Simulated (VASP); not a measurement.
Write the native input for VASP 6.6.1 that does the following.

```yaml
Task: single point
Functional: PBEsol
Potentials_or_basis: VASP PAW PBE potentials, release 64 (Sc_sv, Si)
Cutoff: 500 eV
k_mesh: 4 × 4 × 4
Occupations: methfessel-paxton, width 0.2207 eV
Spin: no spin polarisation
Dipole_correction: no
Further_INCAR_settings: ALGO = Normal; EDIFF = 1e-06; NBANDS = 28
```

The structure of ScSi2 lies in POSCAR:

```
ScSi2
1.0
    0.0000000000      3.6246350000      3.6246350000
    3.6246350000      0.0000000000      3.6246350000
    3.6246350000      3.6246350000      0.0000000000
Sc Si
2 4
Direct
    0.0000000000      0.0000000000      0.0000000000
    0.2500000000      0.2500000000      0.2500000000
    0.6250000000      0.6250000000      0.6250000000
    0.1250000000      0.6250000000      0.6250000000
    0.6250000000      0.6250000000      0.1250000000
    0.6250000000      0.1250000000      0.6250000000
```

These files were run (other wordings do the same):

INCAR

```
PREC = Accurate ; ENCUT = 500
EDIFF = 1E-6 ; ISMEAR = 1
SIGMA = 0.2207 ; LREAL = False
LASPH = True ; NELM = 120
ALGO = Normal ; ISIF = 2
LWAVE = False ; LCHARG = False
GGA = PS ; NBANDS = 28
GGA_COMPAT = False
```

KPOINTS

```
Automatic mesh
0
Gamma
  4 4 4
```

Potentials or basis: VASP PAW PBE potentials, release 64 (Sc_sv, Si).

The run is started by

```sh
$ cat potpaw_PBE.64/Sc_sv/POTCAR potpaw_PBE.64/Si/POTCAR > POTCAR
$ mpirun -np 1 vasp_std > vasp.out
```

It gave:

The pressure is -5.1 GPa. The band gap on the k mesh is zero (bands 19 and 20 overlap by 1.48 eV).

Caveat: the k points lie up to 0.38 Å⁻¹ apart, too coarse for converged energies and pressures of a metal; the PAW data sets were made with another functional, which shifts forces and pressure a little.

Run time: 40 s on 1 thread of Intel Xeon 8481C, with other jobs on the host, peak memory 0.23 GiB.
